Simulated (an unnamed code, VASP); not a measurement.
## One calculation of TaTl, two programs

File INCAR:

```
  ALGO = Fast
  EDIFF = 1E-6
  EDIFFG = -0.01
  ENCUT = 600
  GGA = PE
  IBRION = 2
  ISIF = 3
  ISMEAR = 0
  LASPH = True
  LCHARG = False
  LREAL = False
  LWAVE = False
  NELM = 80
  NSW = 100
  PREC = Accurate
  SIGMA = 0.1
```

The input KPOINTS:

```
k-points
0
Gamma
  16 16 16
```

File POSCAR:

```
TaTl
1.0
    0.0000000000      2.8536917149      2.8536917149
    2.8536917149      0.0000000000      2.8536917149
    2.8536917149      2.8536917149      0.0000000000
Ta Tl
1 1
Direct
    0.0000000000      0.0000000000      0.0000000000
    0.5000000000      0.5000000000      0.5000000000
```

Input for the unnamed code:

```yaml
crystal:
  lattice:
    - [0.0, 2.8536917149, 2.8536917149]
    - [2.8536917149, 0.0, 2.8536917149]
    - [2.8536917149, 2.8536917149, 0.0]
  atoms:
    - { symbol: Ta, position: [0.0, 0.0, 0.0] }
    - { symbol: Tl, position: [0.5, 0.5, 0.5] }
basis:
  ecutwfc: 420
kpoints:
  mp_grid: { grid: [16, 16, 16] }
hamiltonian:
  xc: pbe
scf:
  occupations: { method: gaussian, width: 0.1 }
output:
  forces: true
  stress: true
  eigenvalues: true
relax:
  adjacent_minimum: "off"
  f_tol: 0.01
  max_steps: 80
  cell: { stress_tol: 0.05 }
```

Alike in both runs: task relaxation of cell and atoms; functional PBE; k mesh 16 × 16 × 16; occupations gaussian, width 0.1 eV; no spin polarisation.

```csv
,VASP,unnamed code
version,VASP 6.6.1,unnamed code
potentials or method,"VASP PAW PBE potentials, release 64 (Ta_pv, Tl_d)","scalar-relativistic, plane waves, PAW"
plane-wave cutoff (eV),600,420
valence electrons in the cell,24,26
```

|  | VASP | unnamed code | unnamed code less VASP |
| --- | --- | --- | --- |
| gap on the k mesh at the Fermi level, each at its own relaxed structure (eV) | none | none | - |
| relaxed volume (Å³/atom) | 22.97 | 22.97 | 0.000 |
| relaxed length of the cell vector where the two differ most in proportion (Å) | 4.020 | 4.020 | 0.0000 |

A gap of «none» marks a metal or a gap that the smearing closes. VASP's potentials hold 24 valence electrons a cell and the unnamed code's 26, so a difference there can come from the potentials and not from the codes.

Neither program's run includes spin-orbit coupling.

Cost of the runs:

|  | unnamed code | VASP |
| --- | --- | --- |
| wall time | 37 s | not given |
| run on | 1 thread | 1 core |
| processor | Intel Xeon Platinum 8259CL (Skylake/Cascade Lake) | Intel Xeon Platinum 8259CL (Skylake/Cascade Lake) |
| launch command | `dft run input.yaml --threads 1 --pin off --max-ram 2560MiB --backend cpu --events-out ev --progress --plain --runs-dir out` | `mpirun -np 1 vasp_std > vasp.out` |

Each run was timed once on a shared host, so it is rough. The unnamed code's time covers its whole relaxation, of 5 steps. The unnamed code was a development build.
